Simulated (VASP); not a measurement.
# ZnCo3 (Fm-3m) in VASP: further runs

The runs below take ZnCo3 through single point, with LDA.

All numbers are computed with VASP 6.6.1; they aren't measurements. Logs are shortened: lines on timing, memory, paths and dates and some standing lists are left out, and cuts for length are marked.

**1. The cell of the first run**

The structure is cubic, space group Fm-3m (No. 225). The conventional cell has a = 5.689 Å, b = 5.689 Å, c = 5.689 Å, α = 90.00°, β = 90.00°, γ = 90.00°. Zn (site symmetry m-3m) has 14 Co at 2.46 to 2.84 Å within 3.3 Å. Co (site symmetry -43m) has 4 Zn at 2.46 Å and 10 Co at 2.46 to 2.84 Å within 3.3 Å. Within 3.3 Å of Co (site symmetry m-3m) lie 8 Co at 2.46 Å and 6 Zn at 2.84 Å.

**2. Single point, LDA, collinear spin**

Contents of INCAR:

```
SYSTEM = ZnCo3
PREC = Accurate
ENCUT = 600
EDIFF = 1E-6
ISMEAR = -1
SIGMA = 0.05
LREAL = .FALSE.
LASPH = .TRUE.
NELM = 200
ALGO = Normal
ISIF = 2
LWAVE = .FALSE.
LCHARG = .TRUE.
ISPIN = 2
MAGMOM = 0 1.34 -1.34 0
LORBIT = 11
NUPDOWN = 0.0
LMAXMIX = 4
GGA = CA
LELF = .TRUE.
LVHAR = .TRUE.
NBANDS = 32
GGA_COMPAT = .FALSE.
```

Contents of KPOINTS:

```
regular mesh
0
G
  7 7 7
  0 0 0
```

Contents of POSCAR:

```
ZnCo3
1.0
    0.0000000000      2.8446290000      2.8446290000
    2.8446290000      0.0000000000      2.8446290000
    2.8446290000      2.8446290000      0.0000000000
Zn Co
1 3
Direct
    0.0000000000      0.0000000000      0.0000000000
    0.2500000000      0.2500000000      0.2500000000
    0.7500000000      0.7500000000      0.7500000000
    0.5000000000      0.5000000000      0.5000000000
```

Potentials or basis: VASP PAW LDA potentials, release 64 (Zn, Co).

Started as:

```
$ cat potpaw_LDA.64/Zn/POTCAR potpaw_LDA.64/Co/POTCAR > POTCAR
$ mpirun -np 1 vasp_std > vasp.out
```

OUTCAR:

```text
SYSTEM = ZnCo3
   PREC = Accurate
   ENCUT = 600
   EDIFF = 1E-6
   ISMEAR = -1
   LREAL = .FALSE.
   LASPH = .TRUE.
   NELM = 200
   ISIF = 2
   ISPIN = 2
   LORBIT = 11
   NUPDOWN = 0.0
   GGA = CA

 ion  position               nearest neighbor table
   1  0.000  0.000  0.000-   3 2.46   3 2.46   3 2.46   2 2.46   3 2.46   2 2.46   2 2.46   2 2.46
                             4 2.84   4 2.84   4 2.84   4 2.84   4 2.84   4 2.84
   2  0.250  0.250  0.250-   1 2.46   1 2.46   1 2.46   1 2.46   4 2.46   4 2.46   4 2.46   4 2.46
                             3 2.84   3 2.84   3 2.84   3 2.84   3 2.84   3 2.84
   3  0.750  0.750  0.750-   4 2.46   4 2.46   4 2.46   1 2.46   4 2.46   1 2.46   1 2.46   1 2.46
                             2 2.84   2 2.84   2 2.84   2 2.84   2 2.84   2 2.84
   4  0.500  0.500  0.500-   2 2.46   2 2.46   2 2.46   2 2.46   3 2.46   3 2.46   3 2.46   3 2.46
                             1 2.84   1 2.84   1 2.84   1 2.84   1 2.84   1 2.84

  LATTYP: Found a face centered cubic cell.
 ALAT       =     5.6892580000

  Lattice vectors:

 A1 = (   0.0000000000,   2.8446290000,   2.8446290000)
 A2 = (   2.8446290000,   0.0000000000,   2.8446290000)
 A3 = (   2.8446290000,   2.8446290000,   0.0000000000)

Analysis of symmetry for initial positions (statically):
=====================================================================
 Subroutine PRICEL returns:
 Original cell was already a primitive cell.

 Routine SETGRP: Setting up the symmetry group for a
 face centered cubic supercell.

 Subroutine GETGRP returns: Found 48 space group operations
 (whereof 48 operations were pure point group operations)
 out of a pool of 48 trial point group operations.

The static configuration has the point symmetry O_h .

Analysis of symmetry for dynamics (positions and initial velocities):
=====================================================================
 Subroutine PRICEL returns:
 Original cell was already a primitive cell.

 Routine SETGRP: Setting up the symmetry group for a
 face centered cubic supercell.

 Subroutine GETGRP returns: Found 48 space group operations
 (whereof 48 operations were pure point group operations)
 out of a pool of 48 trial point group operations.

The dynamic configuration has the point symmetry O_h .

Analysis of structural, dynamic, and magnetic symmetry:
=====================================================================
 Subroutine PRICEL returns:
 Original cell was already a primitive cell.

 Routine SETGRP: Setting up the symmetry group for a
 face centered cubic supercell.

 Subroutine GETGRP returns: Found 48 space group operations
 (whereof 48 operations were pure point group operations)
 out of a pool of 48 trial point group operations.

The overall configuration has the point symmetry O_h .

 Subroutine INISYM returns: Found 48 space group operations
 (whereof 48 operations are pure point group operations),
 and found     1 'primitive' translations

----------------------------------------------------------------------------------------

                                     Primitive cell

  volume of cell :      46.0370

  direct lattice vectors                    reciprocal lattice vectors
     0.000000000  2.844629000  2.844629000    -0.175769846  0.175769846  0.175769846
     2.844629000  0.000000000  2.844629000     0.175769846 -0.175769846  0.175769846
     2.844629000  2.844629000  0.000000000     0.175769846  0.175769846 -0.175769846

  length of vectors
     4.022912912  4.022912912  4.022912912     0.304442303  0.304442303  0.304442303

  position of ions in fractional coordinates (direct lattice)
     0.000000000  0.000000000  0.000000000
     0.250000000  0.250000000  0.250000000
     0.750000000  0.750000000  0.750000000
     0.500000000  0.500000000  0.500000000

  ion indices of the primitive-cell ions
   primitive index   ion index
                 1           1
                 2           2
                 3           3
                 4           4

----------------------------------------------------------------------------------------

 KPOINTS: regular mesh

Automatic generation of k-mesh.
 Grid dimensions read from file:
 generate k-points for:    7    7    7

 Generating k-lattice:

  Cartesian coordinates                     Fractional coordinates (reciprocal lattice)
    -0.025109978  0.025109978  0.025109978     0.142857143  0.000000000  0.000000000
     0.025109978 -0.025109978  0.025109978     0.000000000  0.142857143  0.000000000
     0.025109978  0.025109978 -0.025109978     0.000000000  0.000000000  0.142857143

  Length of vectors
     0.043491758  0.043491758  0.043491758

  Shift w.r.t. Gamma in fractional coordinates (k-lattice)
     0.000000000  0.000000000  0.000000000

 Subroutine IBZKPT returns following result:
 ===========================================

 Found     20 irreducible k-points:

 Following reciprocal coordinates:
            Coordinates               Weight
  0.000000  0.000000  0.000000      1.000000
  0.142857  0.000000  0.000000      8.000000
  0.285714  0.000000  0.000000      8.000000
  0.428571  0.000000  0.000000      8.000000
  0.142857  0.142857  0.000000      6.000000
  0.285714  0.142857  0.000000     24.000000
[... 12 lines left out ...]
 -0.428571  0.428571  0.142857     24.000000
 -0.285714  0.428571  0.142857     24.000000
   k-points           NKPTS =     20   k-points in BZ     NKDIM =     20   number of bands    NBANDS=     32
   number of dos      NEDOS =    301   number of ions     NIONS =      4
   total plane-waves  NPLWV =  32768
   dimension x,y,z NGX =    32 NGY =   32 NGZ =   32
   dimension x,y,z NGXF=    64 NGYF=   64 NGZF=   64
   ions per type =               1   3
   NGX,Y,Z   is equivalent  to a cutoff of  13.22, 13.22, 13.22 a.u.
   NGXF,Y,Z  is equivalent  to a cutoff of  26.45, 26.45, 26.45 a.u.
 SYSTEM =  ZnCo3
   PREC   = accura    normal or accurate (medium, high low for compatibility)
   ISTART =      0    job   : 0-new  1-cont  2-samecut
   ICHARG =      2    charge: 1-file 2-atom 10-const
   ISPIN  =      2    spin polarized calculation?
   LNONCOLLINEAR =      F non collinear calculations
   LSORBIT =      F    spin-orbit coupling
   LASPH  =      T    aspherical Exc in radial PAW
   ENCUT  =  600.0 eV  44.10 Ry    6.64 a.u.   8.03  8.03  8.03*2*pi/ulx,y,z
   NELM   =    200;   NELMIN=  2; NELMDL= -5     # of ELM steps
   EDIFF  = 0.1E-05   stopping-criterion for ELM
   LREAL  =      F    real-space projection
   EDIFFG = 0.1E-04   stopping-criterion for IOM
   NSW    =      0    number of steps for IOM
   IBRION =     -1    ionic relax: 0-MD 1-quasi-New 2-CG
   NFREE  =      0    steps in history (QN), initial steepest desc. (CG)
   ISIF   =      2    stress and relaxation
   ISYM   =      2    0-nonsym 1-usesym 2-fastsym
   POTIM  = 0.5000    time-step for ionic-motion
   TEBEG  =    0.0;   TEEND  =   0.0 temperature during run
   PSTRESS=    0.0 pullay stress
   NELECT =      39.0000    total number of electrons
   NUPDOWN=       0.0000    fix difference up-down
   EMIN   =  10.00;   EMAX   =-10.00  energy-range for DOS
   EFERMI =   0.00;   METHOD = LEGACY
   ISMEAR =    -1;   SIGMA  =   0.05  broadening in eV -4-tet -1-fermi 0-gaus
   EFERMI_NEDOS =   21; number of points for ismear=-14 and -15
   IALGO  =     38    algorithm
   IMIX   =      4    mixing-type and parameters
     AMIX     =   0.40;   BMIX     =  1.00
     AMIX_MAG =   1.60;   BMIX_MAG =  1.00
  volume/ion in A,a.u.               =      11.51        77.67
  Fermi-wavevector in a.u.,A,eV,Ry     =   1.549033  2.927248 32.647233  2.399504
  Thomas-Fermi vector in A             =   2.653898
   LORBIT       =     11    0 simple, 1 ext, 2 COOP (PROOUT), +10 PAW based schemes
   GGA     = CA    functional components
   LHFCALC =     F    Hartree Fock is set to
   AEXX    =    0.0000 exact exchange contribution
   IVDW    =     0    specifies the selected vdW correction
   LEPSILON=     F    determine dielectric tensor
   LRPA    =     F    only Hartree local field effects (RPA)
 spin polarized calculation
  energy-cutoff  :      600.00
  volume of cell :       46.04
 maximum number of plane-waves:      1550
   NGX = 17   NGY = 17   NGZ = 17

 number of electron      39.0000012 magnetization       0.0000000

 number of electron      39.0000012 magnetization      -0.0000000

 Free energy of the ion-electron system (eV)
  ---------------------------------------------------
  ext. energy  EPLUGINS =         0.00000000
  ---------------------------------------------------
  free energy    TOTEN  =       -25.34481836 eV

  energy without entropy =      -25.25808728  energy(sigma->0) =      -25.30145282

 E-fermi :   7.7992     XC(G=0): -13.4057

 val. band max:        7.7938626019   @ k =  -0.2857   0.2857   0.0000
 cond. band min:       7.8049841928   @ k =  -0.4286   0.2857   0.1429
 fundamental gap:      0.0111215910
 Fermi energy:         7.7991957778

 spin component 1

 k-point     1 :       0.0000    0.0000    0.0000
  band No.  band energies     occupation
      1      -1.5670      1.00000
      2       0.7366      1.00000
      3       0.7366      1.00000
      4       0.7366      1.00000
      5       0.7383      1.00000
      6       0.7383      1.00000
[... 669 lines left out ...]
     30      22.3428      0.00000
     31      23.5918      0.00000
 Fermi energy:         7.7991957700

 spin component 2

 k-point     1 :       0.0000    0.0000    0.0000
  band No.  band energies     occupation
      1      -1.5670      1.00000
      2       0.7366      1.00000
      3       0.7366      1.00000
      4       0.7366      1.00000
      5       0.7383      1.00000
      6       0.7383      1.00000
[... 669 lines left out ...]
     30      22.3428      0.00000
     31      23.5918      0.00000
 [bands above 31 left out]

------------------------ aborting loop because EDIFF is reached ----------------------------------------

  FORCE on cell =-STRESS in cart. coord.  units (eV):
  Direction    XX          YY          ZZ          XY          YZ          ZX
  --------------------------------------------------------------------------------------
  -------------------------------------------------------------------------------------
  Total       -5.1860217     -5.1860217     -5.1860217     -0.0000000      0.0000000      0.0000000
  in kB     -180.4837130   -180.4837130   -180.4837130     -0.0000000      0.0000000      0.0000000
  external PRESSURE =    -180.4837130 kB  Pullay stress =       0.0000000 kB

 VOLUME and BASIS-vectors are now :
 -----------------------------------------------------------------------------
  energy-cutoff  :      600.00
  volume of cell :       46.04
      direct lattice vectors                 reciprocal lattice vectors
     0.000000000  2.844629000  2.844629000    -0.175769846  0.175769846  0.175769846
     2.844629000  0.000000000  2.844629000     0.175769846 -0.175769846  0.175769846
     2.844629000  2.844629000  0.000000000     0.175769846  0.175769846 -0.175769846

 POSITION                                       TOTAL-FORCE (eV/Angst)
 -----------------------------------------------------------------------------------
      0.00000      0.00000      0.00000         0.000000      0.000000      0.000000
      1.42231      1.42231      1.42231         0.000000      0.000000      0.000000
      4.26694      4.26694      4.26694        -0.000000     -0.000000     -0.000000
      2.84463      2.84463      2.84463         0.000000      0.000000      0.000000
 -----------------------------------------------------------------------------------
    total drift:                                0.000000     -0.000000      0.000000

  FREE ENERGIE OF THE ION-ELECTRON SYSTEM (eV)
  ---------------------------------------------------
  free  energy   TOTEN  =       -25.3448183632 eV

  energy  without entropy=      -25.2580872796  energy(sigma->0) =      -25.30145282

 total charge

# of ion       s       p       d       tot
------------------------------------------
    1        0.640   0.605   9.759  11.003
    2        0.434   0.454   7.321   8.210
    3        0.434   0.454   7.321   8.210
    4        0.461   0.459   7.304   8.224
--------------------------------------------------
tot          1.969   1.972  31.706  35.647

 magnetization (x)

# of ion       s       p       d       tot
------------------------------------------
    1        0.000   0.000   0.000   0.000
    2        0.009   0.017   1.108   1.134
    3       -0.009  -0.017  -1.108  -1.134
    4        0.000   0.000   0.000   0.000
--------------------------------------------------
tot         -0.000   0.000   0.000   0.000
```

Run time: 2.8 min. Hardware: 1 thread of Intel Xeon 8259CL, shared host; peak memory 0.2 GiB.

What came out:

* Free energy: -25.3448 eV
* Pressure: -18.0 GPa
* Net moment: 0.00 μB per cell
* Site moments: Zn +0.00; Co +1.13, -1.13, +0.00 μB
* Valence electrons inside the program's atomic spheres: Zn 11.00; Co 8.21, 8.22 (each value once)

Caveat: the cell stands under tension; the total moment is fixed, so each spin has its own Fermi level.

**3. Single point, LDA, collinear spin**

Contents of INCAR:

```
PREC     = Accurate       # precision mode
ENCUT    = 600            # plane-wave cutoff, eV
EDIFF    = 1E-6           # SCF threshold, eV
ISMEAR   = -1             # smearing method
SIGMA    = 0.05           # smearing width, eV
LREAL    = F              # projectors in reciprocal space
LASPH    = T              # aspherical terms in the spheres
NELM     = 200            # most SCF steps
ALGO     = Normal         # electronic algorithm
ISIF     = 2              # what is computed and relaxed
LWAVE    = F              # write WAVECAR
LCHARG   = T              # write CHGCAR
ISPIN    = 2              # spin polarisation
MAGMOM   = -0.04 0.72 0.72 1.15 # initial moments
LORBIT   = 11             # projections on sites
NUPDOWN  = 2.2            # fixed moment
LMAXMIX  = 4              # l up to which the mixer works
GGA      = CA             # functional
LELF     = T              # ELF
LVHAR    = T            
NBANDS   = 32             # bands
GGA_COMPAT= F
```

Contents of KPOINTS:

```
regular mesh
0
Gamma
  7 7 7
```

POSCAR is that of step 2.

Potentials or basis: VASP PAW LDA potentials, release 64 (Zn, Co).

Started as:

```
$ cat potpaw_LDA.64/Zn/POTCAR potpaw_LDA.64/Co/POTCAR > POTCAR
$ mpirun -np 1 vasp_std > vasp.out
```

It took 2.2 min on 1 thread of Intel Xeon 8259CL, shared host; peak memory 0.2 GiB.

The run converged. Its results:

```
Free energy                                           : -25.5155 eV
Pressure                                              : -19.4 GPa
Net moment                                            : 2.20 μB per cell
Site moments                                          : Zn -0.04; Co +0.64, +1.00 (each value once) μB
Valence electrons inside the program's atomic spheres : Zn 11.00; Co 8.23, 8.20 (each value once)
```

Caveat: the cell stands under tension; the total moment is fixed, so each spin has its own Fermi level and the state may be an excited one.

**4. Single point, LDA, collinear spin, ferromagnetic start**

Contents of INCAR:

```
PREC = Accurate
ENCUT = 600
EDIFF = 1E-6
ISMEAR = -1
SIGMA = 0.05
LREAL = F
LASPH = T
NELM = 200
ALGO = Normal
ISIF = 2
LWAVE = F
LCHARG = F
ISPIN = 2
MAGMOM = -0.03 1.54 1.54 2.04
LORBIT = 11
NUPDOWN = 4.5
LMAXMIX = 4
NBANDS = 32
GGA_COMPAT = F
```

Contents of KPOINTS:

```
Automatic mesh
0
Gamma
  7 7 7
```

POSCAR is that of step 3.

Started as:

```
$ cat potpaw_LDA.64/Zn/POTCAR potpaw_LDA.64/Co/POTCAR > POTCAR
$ mpirun -np 1 vasp_std > vasp.out
```

It took 2.2 min on 1 thread of Intel Xeon 8259CL, shared host; peak memory 0.2 GiB.

Results (log left out):

```
Free energy                                           : -25.8325 eV
Pressure                                              : -15.3 GPa
Net moment                                            : 4.50 μB per cell
Site moments                                          : Zn -0.03; Co +1.38, +1.80 (each value once) μB
Valence electrons inside the program's atomic spheres : Zn 11.01; Co 8.22, 8.17 (each value once)
```

Caveat: the cell stands under tension; the total moment is fixed, so each spin has its own Fermi level and the state may be an excited one.

**5. The runs side by side**

| spin | fixed moment (μB) | pressure (GPa) | moment (μB) |
| --- | --- | --- | --- |
| collinear | 0.0 | -18.0 | 0.00 |
| collinear | 2.2 | -19.4 | 2.20 |
| collinear, ferromagnetic start | 4.5 | -15.3 | 4.50 |

Alike in all rows: task single point; level LDA; potentials or basis VASP PAW LDA potentials, release 64 (Zn, Co); cell as given; k mesh 7 × 7 × 7; cutoff (eV) 600; smearing fermi-dirac 0.05 eV.

Caveats: the cell stands under tension; the total moment is fixed, so each spin has its own Fermi level and the state may be an excited one (at least some runs); the total moment is fixed, so each spin has its own Fermi level (at least some runs).

Total energies depend on the potentials used, so only differences within one code and one set of settings carry meaning.
